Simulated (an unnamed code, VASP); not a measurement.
## Ti in VASP and in the unnamed code

```
CELL_PARAMETERS angstrom
4.51548 0.00000 0.00000
-2.25774 3.91052 0.00000
0.00000 0.00000 2.79868
ATOMIC_POSITIONS crystal
Ti 0.00000 0.00000 0.00000
Ti 0.33333 0.66667 0.50000
Ti 0.66667 0.33333 0.50000
```

Alike in both runs: functional PBEsol; k mesh 12 × 12 × 14; occupations gaussian, width 0.1 eV; no spin polarisation.

The unnamed code relaxed the structure, and its values are those at the end. VASP's run is a single point on that final structure, the one shown.

```csv
,VASP,unnamed code
version,VASP 6.6.1,unnamed code
potentials or method,"VASP PAW PBE potentials, release 64 (Ti_sv)","scalar-relativistic, plane waves, PAW"
plane-wave cutoff (eV),550,420
valence electrons in the cell,36,36
```

The unnamed code gave:

| Quantity | Value |
| --- | --- |
| gap on the k mesh at the Fermi level (eV) | none |
| pressure (GPa) | 0.0 |

Question: Which values does VASP return?

Answer: gap on the k mesh at the Fermi level (eV): none; pressure (GPa): -0.3.

VASP's potentials were made for PBE, not for PBEsol. A gap of «none» marks a metal or a gap that the smearing closes.

Time and hardware:

- unnamed code: 50 s of wall time on 1 thread of an Arm Neoverse V2, started by `dft run input.yaml --threads 1 --pin off --max-ram 2560MiB --backend cpu --events-out ev --progress --plain --runs-dir out`.

Each time is that of a single run on a host shared with other jobs, which can slow it. The unnamed code's time covers its whole relaxation, of 5 steps. The unnamed code was a development build.
